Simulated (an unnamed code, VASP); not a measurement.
**NaF: VASP beside the unnamed code**

Contents of POSCAR:

```
NaF
1.0
    0.0000000000      2.2972417931      2.2972417931
    2.3206736594      0.0000000000      2.2972417931
    2.3206736594      2.2972417931      0.0000000000
Na F
1 1
Direct
    0.0000000000      0.0000000000      0.0000000000
    0.5000000000      0.5000000000      0.5000000000
```

Contents of INCAR.step1:

```
PREC     = Accurate       # precision mode
ENCUT    = 520            # plane-wave cutoff, eV
EDIFF    = 1E-5           # SCF threshold, eV
ISMEAR   = 0              # smearing method
SIGMA    = 0.01           # smearing width, eV
LREAL    = False          # projectors in reciprocal space
LASPH    = True           # aspherical terms in the spheres
NELM     = 60             # most SCF steps
ALGO     = Normal         # electronic algorithm
ISIF     = 2              # what is computed and relaxed
LWAVE    = True           # write WAVECAR
LCHARG   = False          # write CHGCAR
NBANDS   = 14             # bands
GGA      = PE             # functional
```

Contents of INCAR.step2:

```
PREC     = Accurate       # precision mode
ENCUT    = 520            # plane-wave cutoff, eV
EDIFF    = 1E-6           # SCF threshold, eV
ISMEAR   = 0              # smearing method
SIGMA    = 0.01           # smearing width, eV
LREAL    = False          # projectors in reciprocal space
LASPH    = True           # aspherical terms in the spheres
NELM     = 60             # most SCF steps
ALGO     = Normal         # electronic algorithm
ISIF     = 2              # what is computed and relaxed
LWAVE    = False          # write WAVECAR
LCHARG   = False          # write CHGCAR
GGA      = PE             # functional
LHFCALC  = True           # exact exchange
HFSCREEN = 0.2079         # screening, 1/A
PRECFOCK = Normal       
NBANDS   = 14             # bands
ISTART   = 1
```

The input KPOINTS:

```
regular mesh
0
Gamma
  6 6 6
```

Input for the unnamed code:

```yaml
crystal:
  lattice:
    - [0.0, 2.2972417931, 2.2972417931]
    - [2.3206736594, 0.0, 2.2972417931]
    - [2.3206736594, 2.2972417931, 0.0]
  atoms:
    - { symbol: Na, position: [0.0, 0.0, 0.0] }
    - { symbol: F, position: [0.5, 0.5, 0.5] }
kpoints:
  mp_grid: { grid: [6, 6, 6] }
  band_path:
    path:
      - [0.0, 0.0, 0.0]
      - [0.5, 0.0, 0.5]
      - [0.625, 0.25, 0.625]
      - [0.375, 0.375, 0.75]
      - [0.5, 0.5, 0.5]
      - [0.5, 0.25, 0.75]
    npoints: 1
hamiltonian:
  xc: hse06
scf:
  occupations: { method: fixed }
  n_extra_bands: 4
output:
  forces: true
  stress: true
  eigenvalues: true
```

Change from the starting cell: uniaxial_x strain +1.0%.

Alike in both runs: task single point; functional HSE06; k mesh 6 × 6 × 6; no spin polarisation.

|  | VASP | unnamed code |
| --- | --- | --- |
| version | VASP 6.6.1 | unnamed code |
| potentials or method | VASP PAW PBE potentials, release 64 (Na_pv, F) | plane waves, PAW |
| plane-wave cutoff (eV) | 520 | 420 |
| occupations | gaussian, width 0.01 eV | fixed |
| valence electrons in the cell | 14 | 16 |

VASP gave:

```
gap on the k mesh at the Fermi level (eV)                     : 8.54
pressure (GPa)                                                : 1.1
traceless stress, the component that is largest in VASP (GPa) : -0.60
```

**Question.** Estimate the unnamed code's values.

**Answer.** gap on the k mesh at the Fermi level (eV): 8.57; pressure (GPa): 1.0; traceless stress, the component that is largest in VASP (GPa): -0.57.

VASP's potentials hold 14 valence electrons a cell and the unnamed code's 16, so a difference there can come from the potentials and not from the codes. The unnamed code's warnings: stress exchange threshold loose, stress scf threshold loose.

Time and hardware:

- unnamed code: 18 s of wall time on 4 threads of an Arm Neoverse N1, started by `dft run input.yaml --threads 4 --pin off --max-ram 5529MiB --backend cpu --events-out ev --progress --plain --runs-dir out`.

Each time is that of a single run on a host shared with other jobs, which can slow it. A time includes anything else that the run computed. The unnamed code was a development build.
